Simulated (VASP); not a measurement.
Here is a VASP 6.6.1 calculation.

The input INCAR:

```
PREC = Accurate
ENCUT = 600
EDIFF = 1E-6
ISMEAR = -1
SIGMA = 0.1
LREAL = False
LASPH = True
NELM = 120
ALGO = Normal
ISIF = 2
LWAVE = False
LCHARG = False
GGA = CA
NBANDS = 16
GGA_COMPAT = False
```

The input KPOINTS:

```
Automatic mesh
0
Gamma
  11 11 11
```

POSCAR

```
CaBe3
1.0
    3.9030810815      0.0000000000      0.0000000000
    0.0000000000      3.9030810815      0.0000000000
    0.0000000000      0.0000000000      3.9030810815
Ca Be
1 3
Direct
    0.0000000000      0.0000000000      0.0000000000
    0.0000000000      0.5000000000      0.5000000000
    0.5000000000      0.0000000000      0.5000000000
    0.5000000000      0.5000000000      0.0000000000
```

Potentials or basis: VASP PAW LDA potentials, release 64 (Ca_sv, Be).

Command:

```sh
$ cat potpaw_LDA.64/Ca_sv/POTCAR potpaw_LDA.64/Be/POTCAR > POTCAR
$ mpirun -np 1 vasp_std > vasp.out
```

Task: Predict the band gap on the k mesh.

Result: Zero (bands 8 and 9 overlap by 1.24 eV).

Task: What does it give for the pressure?

Result: 0.3 GPa.

Cost: the LDA single point behind this (4 atoms in its input) took 26 s of wall time on one MPI rank of Intel Xeon (Emerald Rapids). The host was shared with other jobs.
